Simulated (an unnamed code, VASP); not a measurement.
C in VASP and in the unnamed code

POSCAR

```
C
1.0
    0.0000000000      1.8056925000      1.8056925000
    1.7834000000      0.0222925000      1.7834000000
    1.7834000000      1.7834000000      0.0222925000
C
2
Direct
    0.5000000000      0.5000000000      0.5000000000
    0.7500000000      0.7500000000      0.7500000000
```

INCAR.step1

```
PREC = Accurate
ENCUT = 1430
ISMEAR = 0
SIGMA = 0.05
LREAL = False
LASPH = True
NELM = 120
NBANDS = 11
GGA = PE
ALGO = Normal
EDIFF = 1E-5
LWAVE = True
LCHARG = False
GGA_COMPAT = False
```

The input INCAR.step2:

```
PREC = Accurate
ENCUT = 1430
EDIFF = 1E-6
ISMEAR = 0
SIGMA = 0.05
LREAL = False
LASPH = True
NELM = 120
ALGO = Normal
ISIF = 2
LWAVE = False
LCHARG = False
METAGGA = R2SCAN
LMIXTAU = True
NBANDS = 11
ISTART = 1
GGA_COMPAT = False
```

The input KPOINTS:

```
regular mesh
0
Gamma
  12 12 12
```

Input for the unnamed code:

```yaml
crystal:
  lattice:
    - [0.0, 1.8056925, 1.8056925]
    - [1.7834, 0.0222925, 1.7834]
    - [1.7834, 1.7834, 0.0222925]
  atoms:
    - { symbol: C, position: [0.5, 0.5, 0.5] }
    - { symbol: C, position: [0.75, 0.75, 0.75] }
basis:
  ecutwfc: 500
kpoints:
  mp_grid: { grid: [12, 12, 12] }
hamiltonian:
  xc: r2scan
scf:
  occupations: { method: gaussian, width: 0.05 }
output:
  forces: true
  stress: true
  eigenvalues: true
```

Change from the starting cell: strain +0.0250 x Voigt [0, 0, 0, 1, 0, 0], atoms carried along.

Alike in both runs: task single point; functional r2SCAN; k mesh 12 × 12 × 12; occupations gaussian, width 0.05 eV; no spin polarisation.

|  | VASP | unnamed code |
| --- | --- | --- |
| version | VASP 6.6.1 | unnamed code |
| potentials or method | VASP PAW PBE potentials, release 64 (C_h) | scalar-relativistic, plane waves, PAW |
| plane-wave cutoff (eV) | 1430 | 500 |
| valence electrons in the cell | 8 | 8 |

```csv
,VASP,unnamed code,unnamed code less VASP
gap on the k mesh at the Fermi level (eV),4.32,4.32,-0.002
least direct gap on the mesh (eV),5.49,5.49,+0.001
pressure (GPa),-2.7,-2.1,+0.63
"traceless stress, the component that is largest in VASP (GPa)",-14.53,-14.52,+0.008
rms of the force components (eV/Å),0.026,0.028,+0.0017
```

VASP's potentials were made for PBE, not for r2SCAN. Atom by atom the forces differ by 0.002 eV/Å (rms over components).

Time and hardware:

|  | VASP | unnamed code |
| --- | --- | --- |
| wall time | not given | 5.1 s |
| run on | 1 core | 1 thread |
| processor | Intel Xeon Platinum 8259CL (Skylake/Cascade Lake) | AMD EPYC (Zen 3) |
| launch command | `mpirun -np 1 vasp_std > vasp.out` | `dft run input.yaml --threads 1 --pin off --max-ram 2560MiB --backend cpu --events-out ev --progress --plain --runs-dir out` |

Each time is that of a single run on a shared host, so it is rough. A run may also have computed things that aren't shown. The unnamed code was a development build. These times show the scale of the cost.
